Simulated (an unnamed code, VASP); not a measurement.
Zr2N: VASP beside the unnamed code

Contents of INCAR:

```
SYSTEM = Zr2N
PREC = Accurate
ENCUT = 520
EDIFF = 1E-7
ISMEAR = 0
SIGMA = 0.15
LREAL = .FALSE.
LASPH = .TRUE.
NELM = 60
ALGO = Normal
ISIF = 2
LWAVE = .FALSE.
LCHARG = .FALSE.
GGA = PS
NBANDS = 38
```

KPOINTS

```
Automatic mesh
0
G
  10 10 14
  0 0 0
```

The input POSCAR:

```
Zr2N
1.0
    5.3700488437      0.0000000000      0.0000000000
    0.0000000000      5.3700488437      0.0000000000
    0.0000000000      0.0000000000      3.2726229990
Zr N
4 2
Direct
    0.2699171127      0.3225875299      0.0000000000
    0.7300828873      0.6774124701      0.0000000000
    0.7699171127      0.1774124701      0.5000000000
    0.2300828873      0.8225875299      0.5000000000
    0.0000000000      0.0000000000      0.0000000000
    0.5000000000      0.5000000000      0.5000000000
```

Input for the unnamed code:

```yaml
crystal:
  lattice:
    - [5.3700488437, 0.0, 0.0]
    - [0.0, 5.3700488437, 0.0]
    - [0.0, 0.0, 3.272622999]
  atoms:
    - { symbol: Zr, position: [0.2699171127, 0.3225875299, 0.0] }
    - { symbol: Zr, position: [0.7300828873, 0.6774124701, 0.0] }
    - { symbol: Zr, position: [0.7699171127, 0.1774124701, 0.5] }
    - { symbol: Zr, position: [0.2300828873, 0.8225875299, 0.5] }
    - { symbol: "N", position: [0.0, 0.0, 0.0] }
    - { symbol: "N", position: [0.5, 0.5, 0.5] }
basis:
  ecutwfc: 420
kpoints:
  mp_grid: { grid: [10, 10, 14] }
hamiltonian:
  xc: pbesol
scf:
  occupations: { method: gaussian, width: 0.15 }
output:
  forces: true
  stress: true
  eigenvalues: true
```

Change from the starting cell: mode 4 (51.0 1/cm) frozen in, largest displacement -0.200 Å.

Alike in both runs: task single point; functional PBEsol; k mesh 10 × 10 × 14; occupations gaussian, width 0.15 eV; no spin polarisation.

|  | VASP | unnamed code |
| --- | --- | --- |
| version | VASP 6.6.1 | unnamed code |
| potentials or method | VASP PAW PBE potentials, release 64 (Zr_sv, N) | scalar-relativistic, plane waves, PAW |
| plane-wave cutoff (eV) | 520 | 420 |
| valence electrons in the cell | 58 | 58 |

The unnamed code gave:

```
gap on the k mesh at the Fermi level (eV)                     : none
pressure (GPa)                                                : -0.9
traceless stress, the component that is largest in VASP (GPa) : 4.84
rms of the force components (eV/Å)                            : 0.145
```

Which values does VASP return?

gap on the k mesh at the Fermi level (eV): none; pressure (GPa): -0.7; traceless stress, the component that is largest in VASP (GPa): 4.83; rms of the force components (eV/Å): 0.142.

VASP's potentials were made for PBE, not for PBEsol. Atom by atom the forces differ by 0.003 eV/Å (rms over components). A gap of «none» marks a metal or a gap that the smearing closes. The functional is the same, so the differences come from potentials, cutoffs and numerics.

Time and hardware:

- unnamed code: 32 s of wall time on 2 threads of an Intel Xeon Platinum 8259CL (Skylake/Cascade Lake), started by `dft run input.yaml --threads 2 --pin off --max-ram 5120MiB --backend cpu --events-out ev --progress --plain --runs-dir out`.

Each time is that of a single run on a host shared with other jobs, which can slow it. A time includes anything else that the run computed. The unnamed code was a development build. These times show the scale of the cost.
